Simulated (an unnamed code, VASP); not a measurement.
## CaB6 in VASP and in the unnamed code

```
Ca B
1.0
     5.08054    0.00000    0.00000
    -2.54027    4.39988    0.00000
     0.00000    0.00000    4.52062
Ca B
1 6
Direct
  0.00000 0.00000 0.00000
  0.33595 0.00000 0.50000
  0.00000 0.33595 0.50000
  0.66405 0.66405 0.50000
  0.66405 0.00000 0.50000
  0.00000 0.66405 0.50000
  0.33595 0.33595 0.50000
```

Alike in both runs: functional PBE; k mesh 5 × 5 × 4; occupations gaussian, width 0.2 eV; no spin polarisation.

The unnamed code relaxed the structure, and its values are those at the end. VASP's run is a single point on that final structure, the one shown.

|  | VASP | unnamed code |
| --- | --- | --- |
| version | VASP 6.6.1 | unnamed code |
| potentials or method | VASP PAW PBE potentials, release 64 (Ca_sv, B) | scalar-relativistic, plane waves, PAW |
| plane-wave cutoff (eV) | 500 | 420 |
| valence electrons in the cell | 28 | 28 |

|  | VASP | unnamed code | unnamed code less VASP |
| --- | --- | --- | --- |
| gap on the k mesh at the Fermi level (eV) | none | none | - |
| pressure (GPa) | 0.2 | 0.1 | -0.08 |

A gap of «none» marks a metal or a gap that the smearing closes. With one functional, cell and mesh, what is left measures potentials, basis and numerics.

How long it took:

- unnamed code: 11 s of wall time on 1 thread of an Intel Xeon at 2.3 GHz, started by `dft run input.yaml --threads 1 --pin off --max-ram 2560MiB --backend cpu --events-out ev --progress --plain --runs-dir out`.

Each time is that of a single run on a shared host, so it is rough. The unnamed code's time covers its whole relaxation, of 10 steps. The unnamed code was a development build.
